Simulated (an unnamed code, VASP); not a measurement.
# TaC in VASP and in the unnamed code

```xyz
2
Lattice="0.0000 2.1776 2.1776 2.1776 0.0000 2.1776 2.1776 2.1776 0.0000" Properties=species:S:1:pos:R:3 pbc="T T T"
Ta    0.0000    0.0000    0.0000
C     2.1776    2.1776    2.1776
```

Alike in both runs: task single point; functional LDA; k mesh 10 × 10 × 10; occupations fermi-dirac, width 0.05 eV; no spin polarisation.

|  | VASP | unnamed code |
| --- | --- | --- |
| version | VASP 6.6.1 | unnamed code |
| potentials or method | VASP PAW LDA potentials, release 64 (Ta_pv, C) | unnamed-code PAW |
| plane-wave cutoff (eV) | 600 | 420 |
| valence electrons in the cell | 15 | 17 |

The unnamed code gave:

```
gap on the k mesh at the Fermi level (eV) : none
pressure (GPa)                            : 15.5
```

Which values does VASP return?

gap on the k mesh at the Fermi level (eV): none; pressure (GPa): 17.6.

LDA's correlation is that of Perdew and Zunger in VASP and of Perdew and Wang (1992) in the unnamed code. A gap of «none» marks a metal or a gap that the smearing closes. VASP's potentials hold 15 valence electrons a cell and the unnamed code's 17, so a difference there can come from the potentials and not from the codes.

Spin-orbit coupling is off throughout.

Run times:

|  | VASP | unnamed code |
| --- | --- | --- |
| wall time | not given | 0.78 s |
| run on | 1 core | 1 thread |
| processor | Intel Xeon Platinum 8375C (Ice Lake) | Intel Xeon at 2.3 GHz |
| launch command | `mpirun -np 1 vasp_std > vasp.out` | `dft run input.yaml --threads 1 --pin off --max-ram 3584MiB --backend cpu --events-out ev --progress --plain --runs-dir out` |

Each run was timed once on a shared host, so it is rough. A time includes anything else that the run computed. The unnamed code was a development build. These times show the scale of the cost.
